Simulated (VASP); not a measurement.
Here is a VASP 6.6.1 calculation.

File INCAR:

```
ALGO = Fast
EDIFF = 1E-6
ENCUT = 520
GGA = PE
ISIF = 2
ISMEAR = 0
LASPH = T
LCHARG = T
LELF = T
LREAL = F
LVHAR = T
LWAVE = F
NBANDS = 12
NELM = 60
PREC = Accurate
SIGMA = 0.1
```

File KPOINTS:

```
k-points
0
Gamma
  20 20 20
```

Contents of POSCAR:

```
Cr
1.0
   -1.4239150081      1.4239150081      1.4239150081
    1.4239150081     -1.4239150081      1.4239150081
    1.4239150081      1.4239150081     -1.4239150081
Cr
1
Direct
    0.0000000000      0.0000000000      0.0000000000
```

Potentials or basis: VASP PAW PBE potentials, release 64 (Cr_pv).

The run is started by

```console
$ cat potpaw_PBE.64/Cr_pv/POTCAR > POTCAR
$ mpirun -np 1 vasp_std > vasp.out
```

**Question.** Estimate the pressure.

**Answer.** -0.3 GPa.

**Question.** Predict the band gap on the k mesh.

**Answer.** Zero (band 6 reaches 13.42 eV, above the bottom of band 7 at 10.06 eV).

Caveat: the run has no spin polarisation. Spin polarisation is off, so any magnetic state and its effect on volume and gap are missing.

The PBE single point behind this needed 20 s (wall time) on one MPI rank of Intel Xeon Platinum 8488C (Sapphire Rapids). The host was shared, so the time is rough.
